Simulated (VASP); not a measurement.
# HPt3 in VASP: notebook

The runs below take HPt3 through relaxation of the atoms, with PBE.

Program: VASP 6.6.1. These are calculated values, not measurements. Logs are shortened: lines on timing, memory, paths and dates and some standing lists are left out, and cuts for length are marked.

## 1. The cell of the first run

The cell holds a slab with vacuum, 4 atoms: a = 2.807 Å, b = 2.807 Å, c = 19.351 Å, α = 90.00°, β = 90.00°, γ = 90.00°.

## 2. Relaxation of the atoms, PBE

The input, INCAR:

```
SYSTEM = HPt3
PREC = Accurate
ENCUT = 520
EDIFF = 1E-6
ISMEAR = 0
SIGMA = 0.1
LREAL = .FALSE.
LASPH = .TRUE.
NELM = 80
ALGO = Normal
ISIF = 2
LWAVE = .FALSE.
LCHARG = .FALSE.
LDIPOL = .TRUE.
IDIPOL = 3
DIPOL = 0.5 0.5 0.353
GGA = PE
IBRION = 2
NSW = 36
EDIFFG = -0.025
```

The input, KPOINTS:

```
Automatic mesh
0
G
  9 9 1
  0 0 0
```

The input, POSCAR:

```
HPt3
1.0
    2.8071640668      0.0000000000      0.0000000000
    0.0000000000      2.8071640668      0.0000000000
    0.0000000000      0.0000000000     19.3513900635
Pt H
3 1
Selective dynamics
Direct
    0.5000000000      0.5000000000      0.2067034971  F F F
    0.0000000000      0.0000000000      0.3062505493  F F F
    0.5000000000      0.5000000000      0.4057274458  F F F
    0.5000000000      0.5000000000      0.4925429146  F F T
```

Potentials or basis: VASP PAW PBE potentials, release 64 (Pt, H).

Run with:

```
$ cat potpaw_PBE.64/Pt/POTCAR potpaw_PBE.64/H/POTCAR > POTCAR
$ mpirun -np 1 vasp_std > vasp.out
```

OUTCAR:

```text
SYSTEM = HPt3
   PREC = Accurate
   ENCUT = 520
   EDIFF = 1E-6
   ISMEAR = 0
   LREAL = .FALSE.
   LASPH = .TRUE.
   NELM = 80
   ISIF = 2
   GGA = PE
   IBRION = 2
   NSW = 36
   EDIFFG = -0.025

 ion  position               nearest neighbor table
   1  0.500  0.500  0.207-   2 2.77   2 2.77   2 2.77   2 2.77
   2  0.000  0.000  0.306-   3 2.77   3 2.77   3 2.77   3 2.77   1 2.77   1 2.77   1 2.77   1 2.77

   3  0.500  0.500  0.406-   4 1.68   2 2.77   2 2.77   2 2.77   2 2.77
   4  0.500  0.500  0.493-   3 1.68

  LATTYP: Found a simple tetragonal cell.
 ALAT       =     2.8071640668
 C/A-ratio  =     6.8935728739

  Lattice vectors:

 A1 = (   2.8071640668,   0.0000000000,   0.0000000000)
 A2 = (   0.0000000000,   2.8071640668,   0.0000000000)
 A3 = (   0.0000000000,   0.0000000000,  19.3513900635)

Analysis of symmetry for initial positions (statically):
=====================================================================
 Subroutine PRICEL returns:
 Original cell was already a primitive cell.

 Routine SETGRP: Setting up the symmetry group for a
 simple tetragonal supercell.

 Subroutine GETGRP returns: Found  8 space group operations
 (whereof  8 operations were pure point group operations)
 out of a pool of 16 trial point group operations.

The static configuration has the point symmetry C_4v.

Analysis of symmetry for dynamics (positions and initial velocities):
=====================================================================
 Subroutine PRICEL returns:
 Original cell was already a primitive cell.

 Routine SETGRP: Setting up the symmetry group for a
 simple tetragonal supercell.

 Subroutine GETGRP returns: Found  8 space group operations
 (whereof  8 operations were pure point group operations)
 out of a pool of 16 trial point group operations.

The dynamic configuration has the point symmetry C_4v.

Analysis of constrained symmetry for selective dynamics:
=====================================================================
 Subroutine PRICEL returns:
 Original cell was already a primitive cell.

[... 112 lines left out ...]
   NELECT =      31.0000    total number of electrons
   NUPDOWN=      -1.0000    fix difference up-down
   EMIN   =  10.00;   EMAX   =-10.00  energy-range for DOS
   EFERMI =   0.00;   METHOD = LEGACY
   ISMEAR =     0;   SIGMA  =   0.10  broadening in eV -4-tet -1-fermi 0-gaus
   EFERMI_NEDOS =   21; number of points for ismear=-14 and -15
   IALGO  =     38    algorithm
   IMIX   =      4    mixing-type and parameters
     AMIX     =   0.40;   BMIX     =  1.00
     AMIX_MAG =   1.60;   BMIX_MAG =  1.00
  volume/ion in A,a.u.               =      38.12       257.27
  Fermi-wavevector in a.u.,A,eV,Ry     =   0.962601  1.819051 12.607158  0.926600
  Thomas-Fermi vector in A             =   2.092074
   LORBIT       =      0    0 simple, 1 ext, 2 COOP (PROOUT), +10 PAW based schemes
   GGA     = PE    functional components
   LHFCALC =     F    Hartree Fock is set to
   AEXX    =    0.0000 exact exchange contribution
   IVDW    =     0    specifies the selected vdW correction
   LEPSILON=     F    determine dielectric tensor
   LRPA    =     F    only Hartree local field effects (RPA)
 conjugate gradient relaxation of ions
 non-spin polarized calculation
 Gauss-broadening in eV      SIGMA  =   0.10
  energy-cutoff  :      520.00
  volume of cell :      152.49
 maximum number of plane-waves:      4159
 NGX is ok and might be reduce to    24

 dipolmoment           0.000000      0.000000      0.002786 electrons x Angstroem

--------------------------------------- Ionic step        1  -------------------------------------------

 number of electron      30.9999999 magnetization

 Free energy of the ion-electron system (eV)
  ---------------------------------------------------
  ext. energy  EPLUGINS =         0.00000000
  ---------------------------------------------------
  free energy    TOTEN  =       -20.18274364 eV

  energy without entropy =      -20.15087491  energy(sigma->0) =      -20.16680928

------------------------ aborting loop because EDIFF is reached ----------------------------------------

 vacuum level on the upper side and lower side of the slab       (xc-potential included)        -0.354        -0.031

  FORCE on cell =-STRESS in cart. coord.  units (eV):
  Direction    XX          YY          ZZ          XY          YZ          ZX
  --------------------------------------------------------------------------------------
  -------------------------------------------------------------------------------------
  Total       -2.8016739     -2.8016739     -1.3556519      0.0000000      0.0000000      0.0000000
  in kB      -29.4361092    -29.4361092    -14.2433128      0.0000000      0.0000000      0.0000000
  external PRESSURE =     -24.3718437 kB  Pullay stress =       0.0000000 kB
[... 63 lines left out ...]
--------------------------------------- Ionic step        3  -------------------------------------------

 number of electron      30.9999999 magnetization

 dipolmoment           0.000000      0.000000     -0.018104 electrons x Angstroem

 Free energy of the ion-electron system (eV)
  ---------------------------------------------------
  ext. energy  EPLUGINS =         0.00000000
  ---------------------------------------------------
  free energy    TOTEN  =       -20.27900985 eV

  energy without entropy =      -20.24844882  energy(sigma->0) =      -20.26372934

 E-fermi :  -0.4443     XC(G=0):  -5.2056

 val. band max:       -0.4478801053   @ k =   0.3333   0.3333   0.0000
 cond. band min:      -0.4379601072   @ k =   0.1111   0.1111   0.0000
 fundamental gap:      0.0099199981
 Fermi energy:        -0.4443439221

 k-point     1 :       0.0000    0.0000    0.0000
  band No.  band energies     occupation
      1      -9.4821      2.00000
      2      -6.9721      2.00000
      3      -6.7913      2.00000
      4      -6.3756      2.00000
      5      -5.7384      2.00000
      6      -5.1029      2.00000
[... 319 lines left out ...]
     18       3.7102      0.00000
     19       5.5329      0.00000

------------------------ aborting loop because EDIFF is reached ----------------------------------------

 vacuum level on the upper side and lower side of the slab       (xc-potential included)        -0.211         0.194

  FORCE on cell =-STRESS in cart. coord.  units (eV):
  Direction    XX          YY          ZZ          XY          YZ          ZX
  --------------------------------------------------------------------------------------
  -------------------------------------------------------------------------------------
  Total       -2.7114338     -2.7114338      1.4762885      0.0000000      0.0000000      0.0000000
  in kB      -28.4879912    -28.4879912     15.5107954      0.0000000      0.0000000      0.0000000
  external PRESSURE =     -13.8217290 kB  Pullay stress =       0.0000000 kB
[... 19 lines left out ...]
  FREE ENERGIE OF THE ION-ELECTRON SYSTEM (eV)
  ---------------------------------------------------
  free  energy   TOTEN  =       -20.2790098542 eV

  energy  without entropy=      -20.2484488241  energy(sigma->0) =      -20.26372934

 reached required accuracy - stopping structural energy minimisation

 vacuum level on the upper side and lower side of the slab         4.806         5.220
```

Wall time 2.3 min (1 thread of Intel Xeon Platinum 8259CL at 2.50GHz (Skylake/Cascade Lake), shared host); peak memory 0.29 GiB.

Results:

```yaml
Free_energy: -20.2790 eV
Energy_gained_by_relaxing: 24.1 meV/atom
Ionic_steps: 3
Band_gap_on_the_k_mesh: zero (an odd number of electrons rules out a gap without spin polarisation)
```

The path:
| step | energy change (eV) | largest force on free atoms (eV/Å) | pressure (GPa) |
| --- | --- | --- | --- |
| 1 | 0.0000 | 1.5436 | -2.44 |
| 2 | -0.0834 | 0.6367 | -1.80 |
| 3 | -0.0963 | 0.0172 | -1.38 |

Final structure:
```
Pt H
1.0
     2.80716    0.00000    0.00000
     0.00000    2.80716    0.00000
     0.00000    0.00000   19.35139
Pt H
3 1
Direct
  0.50000 0.50000 0.20670
  0.00000 0.00000 0.30625
  0.50000 0.50000 0.40573
  0.50000 0.50000 0.48662
```

Levels at points of the mesh, in eV from the Fermi level:
```csv
k point,band 13,band 14,band 15,band 16,band 17,band 18,band 19
"(0.00, 0.00, 0.00)",-1.35,-1.21,-0.46,0.05,0.05,0.07,1.39
```

Caveat: spin-orbit coupling is left out, which moves the levels of the heavy elements.

(Continued in part 2 of 2.)
